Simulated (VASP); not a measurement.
# Bi2Se3 (P1) in VASP: notebook

Runs on Bi2Se3. Level: PBE. Tasks: single point.

Program: VASP 6.6.1. These are calculated values, not measurements. Logs are shortened: lines on timing, memory, paths and dates and some standing lists are left out, and cuts for length are marked.

### 1 The cell of the first run

The typed cell holds 5 atoms: a = 10.170 Å, b = 10.303 Å, c = 10.148 Å, α = 23.73°, β = 23.03°, γ = 22.73°.

### 2 Single point, PBE (atoms moved at random and the cell strained at random)

INCAR reads:

```
ALGO = Normal ; EDIFF = 1E-7
ENCUT = 520 ; GGA = PE
ISIF = 2 ; ISMEAR = 0
KPAR = 4 ; LASPH = T
LCHARG = T ; LREAL = F
LVHAR = T ; LWAVE = F
NBANDS = 32 ; NELM = 100
PREC = Accurate ; SIGMA = 0.03
```

KPOINTS reads:

```
k-points
0
Gamma
  12 12 12
```

POSCAR reads:

```
Bi2Se3
1.0
    1.8556477548      1.2976283077      9.9148780841
   -2.1793115668      1.3860440999      9.9740406044
   -0.0852615839     -2.2630070236      9.8917521387
Bi Se
2 3
Direct
    0.4121437716      0.3941993649      0.3920060032
    0.5930842265      0.6103790199      0.5927784765
   -0.0064534674     -0.0020511093      0.0088308021
    0.2090470588      0.2149299197      0.2153364782
    0.7921784105      0.7825428049      0.7910482399
```

Potentials or basis: VASP PAW PBE potentials, release 64 (Bi_d, Se).

The run is started by

```sh
$ cat potpaw_PBE.64/Bi_d/POTCAR potpaw_PBE.64/Se/POTCAR > POTCAR
$ mpirun -np 4 vasp_std > vasp.out
```

OUTCAR:

```text
EDIFF = 1E-7
   ENCUT = 520
   GGA = PE
   ISIF = 2
   ISMEAR = 0
   LASPH = T
   LREAL = F
   NELM = 100
   PREC = Accurate

 ion  position               nearest neighbor table
   1  0.412  0.394  0.392-   5 2.86   5 2.88   5 2.93   3 2.99   3 3.05   3 3.19
   2  0.593  0.610  0.593-   4 2.78   4 2.80   4 2.93   3 3.08   3 3.11   3 3.15
   3  0.994  0.998  0.009-   1 2.99   1 3.05   2 3.08   2 3.11   2 3.15   1 3.19
   4  0.209  0.215  0.215-   2 2.78   2 2.80   2 2.93
   5  0.792  0.783  0.791-   1 2.86   1 2.88   1 2.93

  Warning from LATTYP: Got some problem with cell dimensions!
  Tried to take original basis but could not verify dimensions!
  LATTYP: Found a triclinic cell.
 ALAT       =     4.0553406556
 B/A-ratio  =     0.9953199640
 C/A-ratio  =     2.5022980947
 COS(alpha) =     0.0178019613
 COS(beta)  =     0.1942656602
 COS(gamma) =     0.4591232116

  Lattice vectors:

 A1 = (   1.9409093387,   3.5606353313,   0.0231259454)
 A2 = (   4.0349593216,  -0.0884157922,  -0.0591625203)
 A3 = (   0.0852615839,   2.2630070236,  -9.8917521387)

Analysis of symmetry for initial positions (statically):
=====================================================================
 Subroutine PRICEL returns:
 Original cell was already a primitive cell.

 Routine SETGRP: Setting up the symmetry group for a
 triclinic supercell.

 Subroutine GETGRP returns: Found  1 space group operations
 (whereof  1 operations were pure point group operations)
 out of a pool of  2 trial point group operations.

The static configuration has the point symmetry C_1 .

Analysis of symmetry for dynamics (positions and initial velocities):
=====================================================================
 Subroutine PRICEL returns:
 Original cell was already a primitive cell.

 Routine SETGRP: Setting up the symmetry group for a
 triclinic supercell.

 Subroutine GETGRP returns: Found  1 space group operations
 (whereof  1 operations were pure point group operations)
 out of a pool of  2 trial point group operations.

The dynamic configuration has the point symmetry C_1 .

 Subroutine INISYM returns: Found  1 space group operations
 (whereof  1 operations are pure point group operations),
 and found     1 'primitive' translations

----------------------------------------------------------------------------------------

                                     Primitive cell

  volume of cell :     144.2657

  direct lattice vectors                    reciprocal lattice vectors
     1.855647755  1.297628308  9.914878084     0.251492373  0.143532415  0.035004668
    -2.179311567  1.386044100  9.974040604    -0.244501993  0.133094443  0.028341494
    -0.085261584 -2.263007024  9.891752139    -0.005544358 -0.278069622  0.037430555

  length of vectors
    10.170156107 10.303009421 10.147671196     0.291676696  0.279818862  0.280632323

  position of ions in fractional coordinates (direct lattice)
     0.412143772  0.394199365  0.392006003
     0.593084226  0.610379020  0.592778477
     0.993546533  0.997948891  0.008830802
     0.209047059  0.214929920  0.215336478
     0.792178410  0.782542805  0.791048240

  ion indices of the primitive-cell ions
   primitive index   ion index
                 1           1
                 2           2
                 3           3
                 4           4
                 5           5

----------------------------------------------------------------------------------------

 KPOINTS: k-points

Automatic generation of k-mesh.
 Grid dimensions read from file:
 generate k-points for:   12   12   12

 Generating k-lattice:

  Cartesian coordinates                     Fractional coordinates (reciprocal lattice)
     0.020957698  0.011961035  0.002917056     0.083333333  0.000000000 -0.000000000
    -0.020375166  0.011091204  0.002361791    -0.000000000  0.083333333 -0.000000000
    -0.000462030 -0.023172468  0.003119213    -0.000000000 -0.000000000  0.083333333

  Length of vectors
     0.024306391  0.023318239  0.023386027

  Shift w.r.t. Gamma in fractional coordinates (k-lattice)
     0.000000000  0.000000000  0.000000000

 Subroutine IBZKPT returns following result:
 ===========================================

 Found    868 irreducible k-points:

 Following reciprocal coordinates:
            Coordinates               Weight
  0.000000  0.000000  0.000000      1.000000
  0.083333  0.000000 -0.000000      2.000000
  0.166667 -0.000000 -0.000000      2.000000
  0.250000 -0.000000 -0.000000      2.000000
  0.333333 -0.000000 -0.000000      2.000000
  0.416667 -0.000000 -0.000000      2.000000
[... 16 lines left out ...]
  0.250000  0.166667 -0.000000      2.000000
  0.333333  0.166667 -0.000000      2.000000
 [... further k-points ...]
   k-points           NKPTS =    868   k-points in BZ     NKDIM =    868   number of bands    NBANDS=     32
   number of dos      NEDOS =    301   number of ions     NIONS =      5
   total plane-waves  NPLWV = 512000
   dimension x,y,z NGX =    80 NGY =   80 NGZ =   80
   dimension x,y,z NGXF=   160 NGYF=  160 NGZF=  160
   ions per type =               2   3
   NGX,Y,Z   is equivalent  to a cutoff of  13.08, 12.91, 13.11 a.u.
   NGXF,Y,Z  is equivalent  to a cutoff of  26.15, 25.82, 26.21 a.u.
 SYSTEM =  unknown system
   PREC   = accura    normal or accurate (medium, high low for compatibility)
   ISTART =      0    job   : 0-new  1-cont  2-samecut
   ICHARG =      2    charge: 1-file 2-atom 10-const
   ISPIN  =      1    spin polarized calculation?
   LNONCOLLINEAR =      F non collinear calculations
   LSORBIT =      F    spin-orbit coupling
   LASPH  =      T    aspherical Exc in radial PAW
   ENCUT  =  520.0 eV  38.22 Ry    6.18 a.u.  18.91 19.16 18.87*2*pi/ulx,y,z
   NELM   =    100;   NELMIN=  2; NELMDL= -5     # of ELM steps
   EDIFF  = 0.1E-06   stopping-criterion for ELM
   LREAL  =      F    real-space projection
   EDIFFG = 0.1E-05   stopping-criterion for IOM
   NSW    =      0    number of steps for IOM
   IBRION =     -1    ionic relax: 0-MD 1-quasi-New 2-CG
   NFREE  =      0    steps in history (QN), initial steepest desc. (CG)
   ISIF   =      2    stress and relaxation
   ISYM   =      2    0-nonsym 1-usesym 2-fastsym
   POTIM  = 0.5000    time-step for ionic-motion
   TEBEG  =    0.0;   TEEND  =   0.0 temperature during run
   PSTRESS=    0.0 pullay stress
   NELECT =      48.0000    total number of electrons
   NUPDOWN=      -1.0000    fix difference up-down
   EMIN   =  10.00;   EMAX   =-10.00  energy-range for DOS
   EFERMI =   0.00;   METHOD = LEGACY
   ISMEAR =     0;   SIGMA  =   0.03  broadening in eV -4-tet -1-fermi 0-gaus
   EFERMI_NEDOS =   21; number of points for ismear=-14 and -15
   IALGO  =     38    algorithm
   IMIX   =      4    mixing-type and parameters
     AMIX     =   0.40;   BMIX     =  1.00
     AMIX_MAG =   1.60;   BMIX_MAG =  1.00
  volume/ion in A,a.u.               =      28.85       194.71
  Fermi-wavevector in a.u.,A,eV,Ry     =   1.134403  2.143712 17.508944  1.286871
  Thomas-Fermi vector in A             =   2.271107
   LORBIT       =      0    0 simple, 1 ext, 2 COOP (PROOUT), +10 PAW based schemes
   GGA     = PE    functional components
   LHFCALC =     F    Hartree Fock is set to
   AEXX    =    0.0000 exact exchange contribution
   IVDW    =     0    specifies the selected vdW correction
   LEPSILON=     F    determine dielectric tensor
   LRPA    =     F    only Hartree local field effects (RPA)
 non-spin polarized calculation
 Gauss-broadening in eV      SIGMA  =   0.03
  energy-cutoff  :      520.00
  volume of cell :      144.27
 maximum number of plane-waves:      3915
 NGX is ok and might be reduce to    80

 number of electron      48.0000001 magnetization

 Free energy of the ion-electron system (eV)
  ---------------------------------------------------
  ext. energy  EPLUGINS =         0.00000000
  ---------------------------------------------------
  free energy    TOTEN  =       -20.06138959 eV

  energy without entropy =      -20.06138959  energy(sigma->0) =      -20.06138959

 E-fermi :   4.9347     XC(G=0):  -9.4152

 val. band max:        4.7966228477   @ k =   0.0000   0.0000   0.0000
 cond. band min:       5.1812608927   @ k =   0.0000   0.0000   0.0000
 fundamental gap:      0.3846380450
 Fermi energy:         4.9346655018

 k-point     1 :       0.0000    0.0000    0.0000
  band No.  band energies     occupation
      1     -18.4212      2.00000
      2     -18.4084      2.00000
      3     -18.3978      2.00000
      4     -18.3834      2.00000
      5     -18.3784      2.00000
      6     -18.3166      2.00000
[... 24 lines left out ...]
     31      10.4851      0.00000
     32      11.6338      0.00000

 k-point     2 :       0.0833    0.0000   -0.0000
  band No.  band energies     occupation
      1     -18.4191      2.00000
      2     -18.4084      2.00000
      3     -18.3978      2.00000
      4     -18.3848      2.00000
      5     -18.3781      2.00000
      6     -18.3143      2.00000
[... 24 lines left out ...]
     31      10.5256      0.00000
     32      11.2248      0.00000

 k-point     3 :       0.1667   -0.0000   -0.0000
  band No.  band energies     occupation
      1     -18.4142      2.00000
      2     -18.4092      2.00000
      3     -18.3974      2.00000
      4     -18.3878      2.00000
      5     -18.3766      2.00000
      6     -18.3088      2.00000
[... 24 lines left out ...]
     31      10.0525      0.00000
     32      10.9147      0.00000

 k-point     4 :       0.2500   -0.0000   -0.0000
  band No.  band energies     occupation
      1     -18.4146      2.00000
      2     -18.4062      2.00000
      3     -18.3979      2.00000
      4     -18.3895      2.00000
      5     -18.3730      2.00000
      6     -18.3097      2.00000
[... 654 lines left out ...]
     31      10.1726      0.00000
     32      10.9008      0.00000

 k-point    23 :       0.2500    0.1667   -0.0000
  band No.  band energies     occupation
      1     -18.4224      2.00000
      2     -18.4001      2.00000
      3     -18.3951      2.00000
      4     -18.3857      2.00000
      5     -18.3802      2.00000
      6     -18.3159      2.00000
[... 24 lines left out ...]
     31       9.9638      0.00000
     32      10.5131      0.00000

 k-point    24 :       0.3333    0.1667   -0.0000
  band No.  band energies     occupation
      1     -18.4219      2.00000
      2     -18.4004      2.00000
      3     -18.3925      2.00000
      4     -18.3866      2.00000
      5     -18.3786      2.00000
      6     -18.3145      2.00000
[... 24 lines left out ...]
     31      10.0003      0.00000
     32      10.1555      0.00000

 [... further k-points ...]
[... 5 lines left out ...]
  --------------------------------------------------------------------------------------
  -------------------------------------------------------------------------------------
  Total        3.9261527      0.6572451      0.6059868      0.7235132     -2.1033027      0.3182401
  in kB       43.6028240      7.2991922      6.7299309      8.0351485    -23.3587292      3.5342916
  external PRESSURE =      19.2106490 kB  Pullay stress =       0.0000000 kB

 VOLUME and BASIS-vectors are now :
 -----------------------------------------------------------------------------
  energy-cutoff  :      520.00
  volume of cell :      144.27
      direct lattice vectors                 reciprocal lattice vectors
     1.855647755  1.297628308  9.914878084     0.251492373  0.143532415  0.035004668
    -2.179311567  1.386044100  9.974040604    -0.244501993  0.133094443  0.028341494
    -0.085261584 -2.263007024  9.891752139    -0.005544358 -0.278069622  0.037430555

 POSITION                                       TOTAL-FORCE (eV/Angst)
 -----------------------------------------------------------------------------------
     -0.12771      0.19407     11.89574        -0.123115      0.039252      0.279084
     -0.28019      0.27415     17.83192         0.125527     -0.238775      0.483362
     -0.33192      2.65247     19.89183         0.055744      0.066271     -0.121059
     -0.09884      0.08186      6.34645        -0.132654      0.392556     -0.291518
     -0.30285      0.32244     23.48432         0.074498     -0.259305     -0.349869
 -----------------------------------------------------------------------------------
    total drift:                               -0.000002     -0.000127      0.000155

  FREE ENERGIE OF THE ION-ELECTRON SYSTEM (eV)
  ---------------------------------------------------
  free  energy   TOTEN  =       -20.0613895869 eV

  energy  without entropy=      -20.0613895869  energy(sigma->0) =      -20.06138959
```

Run time: 47 min. Hardware: 4 MPI ranks of Intel Xeon 6975P-C (Granite Rapids), shared host; peak memory 3.4 GiB.

What came out:

```yaml
Free_energy: -20.0614 eV
Pressure: 1.9 GPa
Largest_force: 0.554 eV/Å
Band_gap_on_the_k_mesh: 0.38 eV
```

Forces in eV/Å, atoms in the order of the input:
```
Bi  -0.123  0.039  0.279
Bi   0.126 -0.239  0.483
Se   0.056  0.066 -0.121
Se  -0.133  0.393 -0.292
Se   0.074 -0.259 -0.350
```

Levels at points of the mesh, in eV from the valence-band top:
| k point | band 22 | band 23 | band 24 | band 25 | band 26 | band 27 |
| --- | --- | --- | --- | --- | --- | --- |
| (0.00, 0.00, 0.00) | -1.16 | -0.93 | 0.00 | 0.38 | 1.44 | 1.79 |
| (0.50, 0.00, 0.00) | -2.18 | -1.41 | -0.79 | 0.50 | 1.75 | 2.60 |
| (0.00, 0.50, 0.00) | -2.14 | -1.10 | -0.60 | 1.02 | 2.02 | 2.94 |
| (0.50, 0.50, 0.00) | -1.76 | -1.43 | -1.28 | 1.10 | 1.83 | 2.64 |
| (0.00, 0.00, 0.50) | -2.26 | -1.12 | -0.48 | 0.93 | 2.11 | 2.52 |
| (0.50, 0.00, 0.50) | -1.75 | -1.39 | -1.09 | 1.29 | 2.02 | 2.55 |
| (0.00, 0.50, 0.50) | -1.96 | -1.67 | -1.25 | 0.99 | 1.66 | 2.38 |
| (0.50, 0.50, 0.50) | -1.25 | -1.01 | -0.52 | 0.69 | 1.69 | 1.87 |

Caveat: the cell differs from its parent crystal (atoms moved at random and the cell strained at random); spin-orbit coupling is left out, which moves the levels of the heavy elements. A k mesh can miss the band edges.

### 3 Single point, PBE (atoms moved at random and the cell strained at random)

INCAR reads:

```
  PREC = Accurate
  ENCUT = 520
  EDIFF = 1E-6
  ISMEAR = 0
  SIGMA = 0.03
  LREAL = F
  LASPH = T
  NELM = 100
  ALGO = Normal
  ISIF = 2
  LWAVE = F
  LCHARG = F
  GGA = PE
  NBANDS = 32
  KPAR = 4
```

KPOINTS reads:

```
Automatic mesh
0
Gamma
  12 12 12
```

POSCAR reads:

```
Bi2Se3
1.0
    2.1844117693      1.1831418122      9.6195397471
   -1.9548358519      1.1909095671      9.5687446006
    0.1215150318     -2.4933710845      9.6090923182
Bi Se
2 3
Direct
    0.4058721261      0.3936196580      0.4024623434
    0.5969379769      0.6010695190      0.6049276641
   -0.0100464037     -0.0060699921      0.0147064621
    0.2197830559      0.2115464624      0.2025284023
    0.7874532449      0.7998343528      0.7753751281
```

Potentials or basis: VASP PAW PBE potentials, release 64 (Bi_d, Se).

The run is started by

```sh
$ cat potpaw_PBE.64/Bi_d/POTCAR potpaw_PBE.64/Se/POTCAR > POTCAR
$ mpirun -np 4 vasp_std > vasp.out
```

It took 46 min on 4 MPI ranks of Intel Xeon 6975P-C (Granite Rapids), shared host; peak memory 3.5 GiB.

Results (log left out):

| Quantity | Value |
| --- | --- |
| Free energy | -20.1491 eV |
| Pressure | 0.7 GPa |
| Largest force | 0.446 eV/Å |
| Band gap on the k mesh | 0.26 eV |

Forces on the atoms (eV/Å):
```
Bi  -0.074  0.100 -0.077
Bi   0.032  0.057 -0.441
Se   0.022  0.251  0.103
Se   0.060 -0.158  0.363
Se  -0.041 -0.250  0.052
```

Stress tensor (GPa, compression positive):
```
 1.36  0.58 -0.97
 0.58 -0.29 -0.30
-0.97 -0.30  1.01
```

Levels at points of the mesh, in eV from the valence-band top:
```tsv
k point	band 20	band 21	band 22	band 23	band 24	band 25	band 26	band 27	band 28	band 29
(0.00, 0.00, 0.00)	-1.73	-1.50	-1.14	-1.01	0.00	0.26	1.34	1.49	2.14	2.65
(0.50, 0.00, 0.00)	-2.81	-2.79	-1.97	-1.17	-0.52	0.84	1.86	2.99	3.24	4.05
(0.00, 0.50, 0.00)	-2.82	-2.74	-1.98	-1.15	-0.52	0.83	1.85	3.03	3.13	4.08
(0.50, 0.50, 0.00)	-2.24	-1.71	-1.67	-1.42	-0.85	1.48	2.09	2.63	3.10	3.67
(0.00, 0.00, 0.50)	-2.81	-2.62	-1.96	-1.04	-0.36	1.05	2.06	3.11	3.17	4.11
(0.50, 0.00, 0.50)	-2.39	-1.82	-1.75	-1.56	-0.95	1.45	1.96	2.48	2.99	3.52
(0.00, 0.50, 0.50)	-2.42	-1.81	-1.75	-1.55	-0.81	1.36	2.03	2.45	2.99	3.51
(0.50, 0.50, 0.50)	-1.45	-1.38	-1.30	-1.17	-0.43	0.68	1.61	1.77	2.00	2.36
```

Caveat: the cell differs from its parent crystal (atoms moved at random and the cell strained at random); spin-orbit coupling is left out, which moves the levels of the heavy elements.
